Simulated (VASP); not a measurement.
Input of a VASP 6.6.1 run:

INCAR

```
  PREC = Accurate
  ENCUT = 520
  EDIFF = 1E-6
  ISMEAR = 1
  SIGMA = 0.1
  LREAL = F
  LASPH = T
  NELM = 120
  ALGO = Normal
  ISIF = 2
  LWAVE = F
  LCHARG = F
  LDIPOL = T
  IDIPOL = 3
  DIPOL = 0.5 0.5 0.504
  GGA = PE
  NBANDS = 35
  GGA_COMPAT = F
  NELMDL = -8
```

File KPOINTS:

```
regular mesh
0
Gamma
  6 4 1
```

POSCAR

```
SnO2
1.0
    3.1865000000      0.0000000000      0.0000000000
    0.0000000000      4.7380000000      0.0000000000
    0.0000000000      0.0000000000     15.8240398000
Sn O
2 4
Direct
    0.0000000000      0.0000000000      0.3791699260
    0.5000000000      0.5000000000      0.5288788518
    0.0000000000      0.3071000000      0.4711211482
    0.5000000000      0.1929000000      0.6208300740
    0.0000000000      0.6929000000      0.5866365554
    0.5000000000      0.8071000000      0.4369276296
```

Potentials or basis: VASP PAW PBE potentials, release 64 (Sn_d, O).

The run is started by

```sh
$ cat potpaw_PBE.64/Sn_d/POTCAR potpaw_PBE.64/O/POTCAR > POTCAR
$ mpirun -np 1 vasp_std > vasp.out
```

(1) Estimate the band gap on the k mesh.

(2) Predict the largest force.

## Answers

(1) zero (bands 26 and 27 overlap by 0.20 eV).

(2) 2.438 eV/Å.

Caveat: spin-orbit coupling is left out, which moves the levels of the heavy elements.

Cost: the PBE single point behind this (6 atoms in its input) took 6.7 min (wall time) on one MPI rank of virtual AMD Turin. The host was shared with other jobs.
